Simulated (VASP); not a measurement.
# Mn (Fm-3m) in VASP: a series of runs

Mn is run at these levels: revPBE; tasks: single point, relaxation of cell and atoms.

Everything below comes from runs of VASP 6.6.1. Logs are shortened: lines on timing, memory, paths and dates and some standing lists are left out, and cuts for length are marked.

## 1. The cell of the first run

The structure is cubic, space group Fm-3m (No. 225). Conventional cell: a = 3.612 Å, b = 3.612 Å, c = 3.612 Å, α = 90.00°, β = 90.00°, γ = 90.00°. Within 3.4 Å of Mn (site symmetry m-3m) lie 12 Mn at 2.55 Å.

## 2. Single point, revPBE (volume scaled by 1.08)

INCAR reads:

```
SYSTEM = Mn
ALGO = Normal ; EDIFF = 1E-7
ENCUT = 520 ; GGA = RE
ISIF = 2 ; ISMEAR = -1
LASPH = .True. ; LCHARG = .True.
LELF = .True. ; LREAL = .False.
LVHAR = .True. ; LWAVE = .False.
NBANDS = 12 ; NELM = 60
PREC = Accurate ; SIGMA = 0.1
```

KPOINTS reads:

```
k-points
0
Gamma
  17 17 17
  0 0 0
```

POSCAR reads:

```
Mn
1.0
    0.0000000000      1.8062164499      1.8062164499
    1.8062164499      0.0000000000      1.8062164499
    1.8062164499      1.8062164499      0.0000000000
Mn
1
Direct
    0.0000000000      0.0000000000      0.0000000000
```

Potentials or basis: VASP PAW PBE potentials, release 64 (Mn_pv).

Started as:

```sh
cat potpaw_PBE.64/Mn_pv/POTCAR > POTCAR
mpirun -np 1 vasp_std > vasp.out
```

OUTCAR:

```text
SYSTEM = Mn
   EDIFF = 1E-7
   ENCUT = 520
   GGA = RE
   ISIF = 2
   ISMEAR = -1
   LASPH = .True.
   LREAL = .False.
   NELM = 60
   PREC = Accurate

 ion  position               nearest neighbor table
   1  0.000  0.000  0.000-

  LATTYP: Found a face centered cubic cell.
 ALAT       =     3.6124328998

  Lattice vectors:

 A1 = (   0.0000000000,   1.8062164499,   1.8062164499)
 A2 = (   1.8062164499,   0.0000000000,   1.8062164499)
 A3 = (   1.8062164499,   1.8062164499,   0.0000000000)

Analysis of symmetry for initial positions (statically):
=====================================================================
 Subroutine PRICEL returns:
 Original cell was already a primitive cell.

 Routine SETGRP: Setting up the symmetry group for a
 face centered cubic supercell.

 Subroutine GETGRP returns: Found 48 space group operations
 (whereof 48 operations were pure point group operations)
 out of a pool of 48 trial point group operations.

The static configuration has the point symmetry O_h .

Analysis of symmetry for dynamics (positions and initial velocities):
=====================================================================
 Subroutine PRICEL returns:
 Original cell was already a primitive cell.

 Routine SETGRP: Setting up the symmetry group for a
 face centered cubic supercell.

 Subroutine GETGRP returns: Found 48 space group operations
 (whereof 48 operations were pure point group operations)
 out of a pool of 48 trial point group operations.

The dynamic configuration has the point symmetry O_h .

 Subroutine INISYM returns: Found 48 space group operations
 (whereof 48 operations are pure point group operations),
 and found     1 'primitive' translations

----------------------------------------------------------------------------------------

                                     Primitive cell

  volume of cell :      11.7853

  direct lattice vectors                    reciprocal lattice vectors
     0.000000000  1.806216450  1.806216450    -0.276821751  0.276821751  0.276821751
     1.806216450  0.000000000  1.806216450     0.276821751 -0.276821751  0.276821751
     1.806216450  1.806216450  0.000000000     0.276821751  0.276821751 -0.276821751

  length of vectors
     2.554375800  2.554375800  2.554375800     0.479469337  0.479469337  0.479469337

  position of ions in fractional coordinates (direct lattice)
     0.000000000  0.000000000  0.000000000
[... 81 lines left out ...]
   NFREE  =      0    steps in history (QN), initial steepest desc. (CG)
   ISIF   =      2    stress and relaxation
   ISYM   =      2    0-nonsym 1-usesym 2-fastsym
   POTIM  = 0.5000    time-step for ionic-motion
   TEBEG  =    0.0;   TEEND  =   0.0 temperature during run
   PSTRESS=    0.0 pullay stress
   NELECT =      13.0000    total number of electrons
   NUPDOWN=      -1.0000    fix difference up-down
   EMIN   =  10.00;   EMAX   =-10.00  energy-range for DOS
   EFERMI =   0.00;   METHOD = LEGACY
   ISMEAR =    -1;   SIGMA  =   0.10  broadening in eV -4-tet -1-fermi 0-gaus
   EFERMI_NEDOS =   21; number of points for ismear=-14 and -15
   IALGO  =     38    algorithm
   IMIX   =      4    mixing-type and parameters
     AMIX     =   0.40;   BMIX     =  1.00
     AMIX_MAG =   1.60;   BMIX_MAG =  1.00
  volume/ion in A,a.u.               =      11.79        79.53
  Fermi-wavevector in a.u.,A,eV,Ry     =   1.691516  3.196502 38.929357  2.861227
  Thomas-Fermi vector in A             =   2.773269
   LORBIT       =      0    0 simple, 1 ext, 2 COOP (PROOUT), +10 PAW based schemes
   GGA     = RE    functional components
   LHFCALC =     F    Hartree Fock is set to
   AEXX    =    0.0000 exact exchange contribution
   IVDW    =     0    specifies the selected vdW correction
   LEPSILON=     F    determine dielectric tensor
   LRPA    =     F    only Hartree local field effects (RPA)
 non-spin polarized calculation
  energy-cutoff  :      520.00
  volume of cell :       11.79
 maximum number of plane-waves:       331
   NGX =  9   NGY =  9   NGZ =  9

 number of electron      13.0000014 magnetization

 Free energy of the ion-electron system (eV)
  ---------------------------------------------------
  ext. energy  EPLUGINS =         0.00000000
  ---------------------------------------------------
  free energy    TOTEN  =        -8.46098586 eV

  energy without entropy =       -8.40485666  energy(sigma->0) =       -8.43292126

 E-fermi :   9.3210     XC(G=0): -13.3822

 val. band max:        9.3179631759   @ k =  -0.2941   0.2941   0.0000
 cond. band min:       9.3304091937   @ k =  -0.2941   0.2941   0.1176
 fundamental gap:      0.0124460179
 Fermi energy:         9.3210449111

 k-point     1 :       0.0000    0.0000    0.0000
  band No.  band energies     occupation
      1     -38.4359      2.00000
      2     -38.4359      2.00000
      3     -38.4359      2.00000
      4       1.4339      2.00000
      5       8.3251      1.99991
      6       8.3251      1.99991
      7       8.3251      1.99991
      8       9.8031      0.01600
      9       9.8031      0.01600
     10      30.0629      0.00000
     11      35.2934      0.00000
     12      35.2934      0.00000
[... 331 lines left out ...]
 k-point    24 :      -0.1176    0.0588    0.0000
  band No.  band energies     occupation
      1     -38.5432      2.00000
      2     -38.4637      2.00000
      3     -38.4453      2.00000
      4       2.2676      2.00000
      5       8.0035      2.00000
      6       8.5463      1.99914
      7       8.5485      1.99912
      8       9.5876      0.13007
      9       9.8552      0.00953
     10      29.0510      0.00000
     11      31.0546      0.00000
     12      34.1898      0.00000

 [... further k-points ...]

------------------------ aborting loop because EDIFF is reached ----------------------------------------

  FORCE on cell =-STRESS in cart. coord.  units (eV):
  Direction    XX          YY          ZZ          XY          YZ          ZX
  --------------------------------------------------------------------------------------
  -------------------------------------------------------------------------------------
  Total       -1.2580187     -1.2580187     -1.2580187     -0.0000000      0.0000000     -0.0000000
  in kB     -171.0244859   -171.0244859   -171.0244859     -0.0000000      0.0000000     -0.0000000
  external PRESSURE =    -171.0244859 kB  Pullay stress =       0.0000000 kB

 VOLUME and BASIS-vectors are now :
 -----------------------------------------------------------------------------
  energy-cutoff  :      520.00
  volume of cell :       11.79
      direct lattice vectors                 reciprocal lattice vectors
     0.000000000  1.806216450  1.806216450    -0.276821751  0.276821751  0.276821751
     1.806216450  0.000000000  1.806216450     0.276821751 -0.276821751  0.276821751
     1.806216450  1.806216450  0.000000000     0.276821751  0.276821751 -0.276821751

 POSITION                                       TOTAL-FORCE (eV/Angst)
 -----------------------------------------------------------------------------------
      0.00000      0.00000      0.00000         0.000000      0.000000      0.000000
 -----------------------------------------------------------------------------------
    total drift:                                0.000000      0.000000     -0.000000

  FREE ENERGIE OF THE ION-ELECTRON SYSTEM (eV)
  ---------------------------------------------------
  free  energy   TOTEN  =        -8.4609858576 eV

  energy  without entropy=       -8.4048566558  energy(sigma->0) =       -8.43292126
```

stdout:

```text
POSCAR found type information on POSCAR Mn
 POSCAR found :  1 types and       1 ions
 scaLAPACK will be used
 -----------------------------------------------------------------------------
|                                                                             |
|                                                                             |
|     You enforced a specific xc type in the INCAR file but a different       |
|     I HOPE YOU KNOW WHAT YOU ARE DOING!                                     |
|                                                                             |
 -----------------------------------------------------------------------------

 LDA part: xc-table for (Slater+PW92), standard interpolation
 POSCAR, INCAR and KPOINTS ok, starting setup
 FFT: planning ... GRIDC
 FFT: planning ... GRID_SOFT
 FFT: planning ... GRID
 WAVECAR not read
 entering main loop
```

Wall time 29 s (1 thread of Intel Xeon Platinum 8175M at 2.50GHz (Skylake/Cascade Lake), shared host); peak memory 0.14 GiB.

Results:

| Item | Value |
| --- | --- |
| Free energy | -8.4610 eV |
| Pressure | -17.1 GPa |

Caveat: the cell differs from its parent crystal (volume scaled by 1.08); the PAW data sets were made with another functional, which shifts forces and pressure a little; the run has no spin polarisation. Spin polarisation is off, so any magnetic state and its effect on volume and gap are missing.

## 3. Single point, revPBE (volume scaled by 1.12)

INCAR reads:

```
PREC = Accurate
ENCUT = 520
EDIFF = 1E-6
ISMEAR = -1
SIGMA = 0.1
LREAL = False
LASPH = True
NELM = 60
ALGO = Normal
ISIF = 2
LWAVE = False
LCHARG = True
GGA = RE
LELF = True
LVHAR = True
NBANDS = 12
```

KPOINTS reads:

```
regular mesh
0
Gamma
  17 17 17
```

POSCAR reads:

```
Mn
1.0
    0.0000000000      1.8282456509      1.8282456509
    1.8282456509      0.0000000000      1.8282456509
    1.8282456509      1.8282456509      0.0000000000
Mn
1
Direct
    0.0000000000      0.0000000000      0.0000000000
```

Potentials or basis: VASP PAW PBE potentials, release 64 (Mn_pv).

Started as:

```sh
cat potpaw_PBE.64/Mn_pv/POTCAR > POTCAR
mpirun -np 1 vasp_std > vasp.out
```

It took 35 s on 1 thread of Intel Xeon Platinum 8175M at 2.50GHz (Skylake/Cascade Lake), shared host; peak memory 0.14 GiB.

It converged, with:

```yaml
Free_energy: -8.4059 eV
Pressure: -23.2 GPa
```

Levels at points of the mesh, in eV from the Fermi level:
```
           k point  band 4  band 5  band 6  band 7  band 8  band 9  band 10  band 11
(0.00, 0.00, 0.00)   -7.72   -0.94   -0.94   -0.94    0.46    0.46    20.49    25.48
```

Caveat: the cell differs from its parent crystal (volume scaled by 1.12); the PAW data sets were made with another functional, which shifts forces and pressure a little; the run has no spin polarisation. Spin polarisation is off, so any magnetic state and its effect on volume and gap are missing.

## 4. Relaxation of cell and atoms, revPBE

This run uses another cell than the first one, of 11.75 Å³/atom, 0.997 times its volume.

INCAR reads:

```
SYSTEM = Mn
ALGO = Normal ; EDIFF = 1E-7
EDIFFG = -0.01 ; ENCUT = 600
GGA = RE ; IBRION = 2
ISIF = 3 ; ISMEAR = -1
LASPH = .TRUE. ; LCHARG = .FALSE.
LREAL = .FALSE. ; LWAVE = .FALSE.
NELM = 80 ; NSW = 80
PREC = Accurate ; SIGMA = 0.1
```

KPOINTS reads:

```
k-points
0
G
  15 15 15
  0 0 0
```

POSCAR reads:

```
Mn
1.0
    0.0000000000      1.8043883278      1.8043883278
    1.8043883278      0.0000000000      1.8043883278
    1.8043883278      1.8043883278      0.0000000000
Mn
1
Direct
    0.0000000000      0.0000000000      0.0000000000
```

Started as:

```sh
cat potpaw_PBE.64/Mn_pv/POTCAR > POTCAR
mpirun -np 1 vasp_std > vasp.out
```

Wall time 70 s (1 thread of Intel Xeon Platinum 8175M at 2.50GHz (Skylake/Cascade Lake), shared host); peak memory 0.14 GiB.

It converged, with:

| Quantity | Value |
| --- | --- |
| Free energy | -8.5110 eV |
| Relaxed volume | 10.91 Å³/atom |
| Relaxed cell | a = 2.490 Å, b = 2.490 Å, c = 2.490 Å, α = 60.00°, β = 60.00°, γ = 60.00° |
| Space group after relaxing (to 0.05 Å) | Fm-3m (No. 225) |
| Energy gained by relaxing | 46.6 meV/atom |
| Ionic steps | 4 |
| Pressure after relaxing | -0.1 GPa |

The path:
```csv
step,energy change (eV),largest force (eV/Å),pressure (GPa),volume (Å³)
1,0.0000,0.0000,-16.60,11.75
2,0.0677,0.0000,36.38,9.80
3,-0.0466,0.0000,-0.54,10.93
4,-0.0466,0.0000,-0.08,10.91
```

Final structure:
```xyz
1
Lattice="0.0000 1.7605 1.7605 1.7605 0.0000 1.7605 1.7605 1.7605 0.0000" Properties=species:S:1:pos:R:3 pbc="T T T"
Mn    1.7605    0.0000    1.7605
```

Levels at points of the mesh, in eV from the Fermi level:
| k point | band 4 | band 5 | band 6 | band 7 | band 8 | band 9 | band 10 |
| --- | --- | --- | --- | --- | --- | --- | --- |
| (0.00, 0.00, 0.00) | -8.25 | -1.12 | -1.12 | -1.12 | 0.54 | 0.54 | 21.27 |

Caveat: the PAW data sets were made with another functional, which shifts forces and pressure a little; the run has no spin polarisation. Spin polarisation is off, so any magnetic state and its effect on volume and gap are missing.

## 5. Overview

```tsv
task	cell	k mesh	cutoff (eV)	gap on the mesh (eV)	pressure (GPa)
single point	a = 2.554 Å, angles 60.0°, 1 atom	17 × 17 × 17	520	none	-17.1
single point	a = 2.586 Å, angles 60.0°, 1 atom	17 × 17 × 17	520	none	-23.2
relaxation of cell and atoms	relaxed from a = 2.552 Å, angles 60.0°, 1 atom	15 × 15 × 15	600	none	-0.1
```

Alike in all rows: level revPBE; potentials or basis VASP PAW PBE potentials, release 64 (Mn_pv); no spin polarisation; smearing fermi-dirac 0.1 eV.

Caveats: the PAW data sets were made with another functional, which shifts forces and pressure a little; the run has no spin polarisation.

Absolute energies hang on the potentials; compare differences alone.
